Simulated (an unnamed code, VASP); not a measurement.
Mg4Ge3N in VASP and in the unnamed code

```
CELL_PARAMETERS angstrom
2.76844 -1.59975 0.03290
2.76844 1.59975 0.03290
-0.20133 0.00000 15.78621
ATOMIC_POSITIONS crystal
Mg 0.66650 0.66650 0.43416
Mg 0.33350 0.33350 0.56584
Mg 0.66684 0.66684 0.14146
Mg 0.33316 0.33316 0.85854
Ge 0.00000 0.00000 0.00000
Ge 0.66636 0.66636 0.72083
Ge 0.33364 0.33364 0.27917
N 0.00000 0.00000 0.50000
```

Change from the starting cell: the structure that the rattled cell fell into.

Alike in both runs: functional PBE; k mesh 12 × 12 × 2; occupations gaussian, width 0.1 eV; no spin polarisation.

The unnamed code relaxed the structure, and its values are those at the end. VASP's run is a single point on that final structure, the one shown.

```csv
,VASP,unnamed code
version,VASP 6.6.1,unnamed code
potentials or method,"VASP PAW PBE potentials, release 64 (Mg, Ge_d, N)","scalar-relativistic, plane waves, PAW"
plane-wave cutoff (eV),520,420
valence electrons in the cell,55,87
```

VASP gave:

* gap on the k mesh at the Fermi level (eV): none
* pressure (GPa): -0.2
* rms of the force components (eV/Å): 0.010

Task: Which values does the unnamed code return?

Result: gap on the k mesh at the Fermi level (eV): none; pressure (GPa): 0.0; rms of the force components (eV/Å): 0.000.

A gap of «none» marks a metal or a gap that the smearing closes. VASP's potentials hold 55 valence electrons a cell and the unnamed code's 87, so a difference there can come from the potentials and not from the codes.

How long it took:

- unnamed code: 192 s of wall time on 1 thread of an Intel Xeon Platinum 8488C (Sapphire Rapids), started by `dft run input.yaml --threads 1 --pin off --max-ram 2560MiB --backend cpu --events-out ev --progress --plain --runs-dir out`.

Each time is that of a single run on a shared host, so it is rough. The unnamed code's time covers its whole relaxation, of 8 steps. The unnamed code was a development build.
